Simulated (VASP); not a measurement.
GaN, 2 atoms in the cell. The structure is cubic, space group F-43m (No. 216). Conventional cell: a = 4.488 Å, b = 4.488 Å, c = 4.488 Å, α = 90.00°, β = 90.00°, γ = 90.00°. Ga (site symmetry -43m) has 4 N at 1.94 Å within 2.6 Å. Within 2.6 Å of N (site symmetry -43m) lie 4 Ga at 1.94 Å. 

* Program: VASP 6.6.1
* Task: single point
* Functional: r2SCAN
* Dispersion: rVV10
* Potentials or basis: VASP PAW PBE potentials, release 64 (Ga_d, N)
* Cutoff: 660 eV
* k mesh: 10 × 10 × 10
* Occupations: gaussian, width 0.02 eV
* Spin: no spin polarisation
* Dipole correction: no
* Further INCAR settings: ALGO = Normal; EDIFF = 1e-06; NBANDS = 16

Potentials or basis: VASP PAW PBE potentials, release 64 (Ga_d, N).

The run is started by

```console
$ cat potpaw_PBE.64/Ga_d/POTCAR potpaw_PBE.64/N/POTCAR > POTCAR
$ cp INCAR.step1 INCAR
$ mpirun -np 1 vasp_std > vasp.out
$ cp INCAR.step2 INCAR
$ mpirun -np 1 vasp_std > vasp.out
```

Hardware: 1 thread of Intel Xeon 8481C, on a shared host.

Task: Estimate the wall time of this run.

Result: It took 3.1 min on 1 thread of Intel Xeon 8481C, on a shared host, peak memory 0.27 GiB. Counts: k points 47.
